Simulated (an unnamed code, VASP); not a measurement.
# Rh: VASP beside the unnamed code

```
CELL_PARAMETERS angstrom
0.00000 -1.90155 -1.90155
0.00000 1.90155 -1.90155
3.80310 0.00000 0.00000
ATOMIC_POSITIONS crystal
Rh 0.48817 0.51183 0.50000
Rh 0.01183 0.98817 0.00000
```

Alike in both runs: task single point; functional PBEsol; k mesh 18 × 18 × 12; no spin polarisation; Hubbard terms Rh d U = 4.0 eV.

|  | VASP | unnamed code |
| --- | --- | --- |
| version | VASP 6.6.1 | unnamed code |
| potentials or method | VASP PAW PBE potentials, release 64 (Rh_pv) | scalar-relativistic, plane waves, PAW |
| plane-wave cutoff (eV) | 520 | 420 |
| occupations | methfessel-paxton of order 1, width 0.15 eV | cold, width 0.1 eV |
| valence electrons in the cell | 30 | 34 |

The unnamed code gave:

| Quantity | Value |
| --- | --- |
| gap on the k mesh at the Fermi level (eV) | none |
| pressure (GPa) | -4.9 |
| traceless stress, the component that is largest in VASP (GPa) | -0.90 |
| rms of the force components (eV/Å) | 0.331 |

Which values does VASP return?

gap on the k mesh at the Fermi level (eV): none; pressure (GPa): -12.2; traceless stress, the component that is largest in VASP (GPa): -0.76; rms of the force components (eV/Å): 0.290.

VASP's potentials were made for PBE, not for PBEsol. The programs project onto different local orbitals, so the same U acts differently, and such runs can settle in different states. Atom by atom the forces differ by 0.041 eV/Å (rms over components). A gap of «none» marks a metal or a gap that the smearing closes. VASP's potentials hold 30 valence electrons a cell and the unnamed code's 34, so a difference there can come from the potentials and not from the codes. The unnamed code's warnings: filled band counts differ across k points.

How long it took:

- unnamed code: 18 s of wall time on 2 threads of an Arm Neoverse V1, started by `dft run input.yaml --threads 2 --pin off --max-ram 5120MiB --backend cpu --events-out ev --progress --plain --runs-dir out`.

Each time is that of a single run on a host shared with other jobs, which can slow it. A time includes anything else that the run computed. The unnamed code was a development build.
